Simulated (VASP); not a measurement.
# Na3Cd (Fm-3m) in VASP: a series of runs, part 2 of 2

VASP 6.6.1. The steps go on from the part before.

## 6. Single point, LDA

This run uses another cell than the first one, of 29.70 Å³/atom.

INCAR reads:

```
ALGO = Normal
EDIFF = 1E-6
ENCUT = 500
GGA_COMPAT = F
ISIF = 2
ISMEAR = -1
LASPH = T
LCHARG = T
LELF = T
LREAL = F
LVHAR = T
LWAVE = F
NBANDS = 24
NELM = 120
PREC = Accurate
SIGMA = 0.1
```

KPOINTS reads:

```
k-points
0
Gamma
  5 5 5
```

POSCAR reads:

```
Na3Cd
1.0
    0.0000000000      3.9019132250      3.9019132250
    3.9019132250      0.0000000000      3.9019132250
    3.9019132250      3.9019132250      0.0000000000
Na Cd
3 1
Direct
    0.2500000000      0.2500000000      0.2500000000
    0.7500000000      0.7500000000      0.7500000000
    0.5000000000      0.5000000000      0.5000000000
    0.0000000000      0.0000000000      0.0000000000
```

Potentials or basis: VASP PAW LDA potentials, release 64 (Na_pv, Cd).

On the command line:

```bash
$ cat potpaw_LDA.64/Na_pv/POTCAR potpaw_LDA.64/Cd/POTCAR > POTCAR
$ mpirun -np 1 vasp_std > vasp.out
```

OUTCAR:

```text
EDIFF = 1E-6
   ENCUT = 500
   ISIF = 2
   ISMEAR = -1
   LASPH = T
   LREAL = F
   NELM = 120
   PREC = Accurate

 ion  position               nearest neighbor table
   1  0.250  0.250  0.250-
   2  0.750  0.750  0.750-
   3  0.500  0.500  0.500-
   4  0.000  0.000  0.000-

  LATTYP: Found a face centered cubic cell.
 ALAT       =     7.8038264500

  Lattice vectors:

 A1 = (   0.0000000000,   3.9019132250,   3.9019132250)
 A2 = (   3.9019132250,   0.0000000000,   3.9019132250)
 A3 = (   3.9019132250,   3.9019132250,   0.0000000000)

Analysis of symmetry for initial positions (statically):
=====================================================================
 Subroutine PRICEL returns:
 Original cell was already a primitive cell.

 Routine SETGRP: Setting up the symmetry group for a
 face centered cubic supercell.

 Subroutine GETGRP returns: Found 48 space group operations
 (whereof 48 operations were pure point group operations)
[... 148 lines left out ...]
  free energy    TOTEN  =        -5.93424212 eV

  energy without entropy =       -5.86415544  energy(sigma->0) =       -5.89919878

 E-fermi :   0.7239     XC(G=0):  -7.9634

 val. band max:        0.6273701906   @ k =  -0.4000   0.2000   0.0000
 cond. band min:       0.7373368944   @ k =   0.2000   0.0000   0.0000
 fundamental gap:      0.1099667037
 Fermi energy:         0.7239172108

 k-point     1 :       0.0000    0.0000    0.0000
  band No.  band energies     occupation
      1     -24.1804      2.00000
      2     -24.1804      2.00000
      3     -24.1804      2.00000
      4     -23.8844      2.00000
      5     -23.8844      2.00000
      6     -23.8844      2.00000
[... 259 lines left out ...]
     23       7.1831      0.00000
     24       7.4457      0.00000

------------------------ aborting loop because EDIFF is reached ----------------------------------------

  FORCE on cell =-STRESS in cart. coord.  units (eV):
  Direction    XX          YY          ZZ          XY          YZ          ZX
  --------------------------------------------------------------------------------------
  -------------------------------------------------------------------------------------
  Total       -1.1122455     -1.1122455     -1.1122455     -0.0000000      0.0000000      0.0000000
  in kB      -14.9985205    -14.9985205    -14.9985205     -0.0000000      0.0000000      0.0000000
  external PRESSURE =     -14.9985205 kB  Pullay stress =       0.0000000 kB

 VOLUME and BASIS-vectors are now :
 -----------------------------------------------------------------------------
  energy-cutoff  :      500.00
  volume of cell :      118.81
      direct lattice vectors                 reciprocal lattice vectors
     0.000000000  3.901913225  3.901913225    -0.128142265  0.128142265  0.128142265
     3.901913225  0.000000000  3.901913225     0.128142265 -0.128142265  0.128142265
     3.901913225  3.901913225  0.000000000     0.128142265  0.128142265 -0.128142265

 POSITION                                       TOTAL-FORCE (eV/Angst)
 -----------------------------------------------------------------------------------
      1.95096      1.95096      1.95096         0.000000      0.000000      0.000000
      5.85287      5.85287      5.85287        -0.000000     -0.000000      0.000000
      3.90191      3.90191      3.90191        -0.000000     -0.000000     -0.000000
      0.00000      0.00000      0.00000        -0.000000     -0.000000     -0.000000
 -----------------------------------------------------------------------------------
    total drift:                               -0.000000      0.000000      0.000000

  FREE ENERGIE OF THE ION-ELECTRON SYSTEM (eV)
  ---------------------------------------------------
  free  energy   TOTEN  =        -5.9342421168 eV

  energy  without entropy=       -5.8641554414  energy(sigma->0) =       -5.89919878
```

OSZICAR:

```text
N       E                     dE             d eps       ncg     rms          rms(c)
DAV:   1     0.290582541211E+03    0.29058E+03   -0.16748E+04   480   0.137E+03
DAV:   2     0.761952555348E+01   -0.28296E+03   -0.27586E+03   488   0.399E+02
DAV:   3    -0.581565962028E+01   -0.13435E+02   -0.13371E+02   584   0.102E+02
DAV:   4    -0.600101947118E+01   -0.18536E+00   -0.18533E+00   536   0.126E+01
DAV:   5    -0.600486408949E+01   -0.38446E-02   -0.38446E-02   592   0.174E+00    0.135E+00
DAV:   6    -0.594225314736E+01    0.62611E-01   -0.18815E-01   552   0.292E+00    0.815E-01
DAV:   7    -0.593662805312E+01    0.56251E-02   -0.82123E-03   600   0.648E-01    0.537E-01
DAV:   8    -0.593424295881E+01    0.23851E-02   -0.21361E-03   576   0.468E-01    0.745E-02
DAV:   9    -0.593424314438E+01   -0.18557E-06   -0.15626E-04   608   0.117E-01    0.149E-02
DAV:  10    -0.593424221634E+01    0.92804E-06   -0.19764E-05   520   0.375E-02    0.572E-03
DAV:  11    -0.593424211679E+01    0.99552E-07   -0.15540E-06   416   0.134E-02
   1 F= -.59342421E+01 E0= -.58991988E+01  d E =-.700867E-01
```

stdout:

```text
POSCAR found type information on POSCAR NaCd
 POSCAR found :  2 types and       4 ions
 scaLAPACK will be used
 LDA part: xc-table for (Slater(with rela. corr.)+CA(PZ))
 , standard interpolation
 POSCAR, INCAR and KPOINTS ok, starting setup
 FFT: planning ... GRIDC
 FFT: planning ... GRID_SOFT
 FFT: planning ... GRID
 WAVECAR not read
 entering main loop
```

It took 15 s on 1 thread of Intel Xeon (Emerald Rapids), shared host; peak memory 0.2 GiB.

What came out:

* Free energy: -5.9342 eV
* Pressure: -1.5 GPa
* Band gap on the k mesh: zero (an odd number of electrons rules out a gap without spin polarisation)

## 7. The runs side by side

| cell | gap on the mesh (eV) | pressure (GPa) |
| --- | --- | --- |
| a = 5.482 Å, angles 60.0°, 4 atoms | none | -1.3 |
| a = 5.370 Å, angles 60.0°, 4 atoms | none | -0.6 |
| a = 5.554 Å, angles 60.0°, 4 atoms | none | -1.7 |
| a = 5.408 Å, angles 60.0°, 4 atoms | none | -0.8 |
| a = 5.518 Å, angles 60.0°, 4 atoms | none | -1.5 |

Alike in all rows: task single point; level LDA; potentials or basis VASP PAW LDA potentials, release 64 (Na_pv, Cd); no spin polarisation; k mesh 5 × 5 × 5; cutoff (eV) 500; smearing fermi-dirac 0.1 eV.

Absolute energies hang on the potentials; compare differences alone.

The gap in the log of VASP goes by the Fermi energy; the results here count the filled bands.